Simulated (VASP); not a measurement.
# AgBr (rocksalt type): electric field gradients with PBE

AgBr (rocksalt type):

```xyz
2
Lattice="0.0000 2.8709 2.8709 2.8709 0.0000 2.8709 2.8709 2.8709 0.0000" Properties=species:S:1:pos:R:3 pbc="T T T"
Ag    0.0000    0.0000    0.0000
Br    2.8709    2.8709    2.8709
```

```yaml
Program: VASP 6.6.1
Task: electric field gradients
Functional: PBE
Potentials_or_basis: VASP PAW PBE potentials, release 64 (Ag, Br)
Cutoff: 400 eV
k_mesh: 13 × 13 × 13
Occupations: fermi-dirac, width 0.03 eV
Spin: no spin polarisation
Dipole_correction: no
Further_INCAR_settings: ALGO = Normal; EDIFF = 1e-08; NBANDS = 16
```

The pressure is 2.0 GPa and the band gap on the k mesh is 0.69 eV (least direct gap 2.60 eV). The largest electric field gradient by atom is under 0.05 V/Å² on every atom.

Levels at points of the mesh, in eV from the valence-band top:
```
           k point  band 7  band 8  band 9  band 10  band 11  band 12
(0.00, 0.00, 0.00)   -1.91   -1.91   -1.91     0.69     9.93     9.93
```

It took 100 s on 1 thread of AMD EPYC 7R43 64-Core Processor (Zen 3), on a shared host, peak memory 0.15 GiB.

Caveat: semilocal functionals underestimate gaps, and a narrow one can read as zero; an odd mesh through Γ misses points on the zone boundary, where band edges can lie.
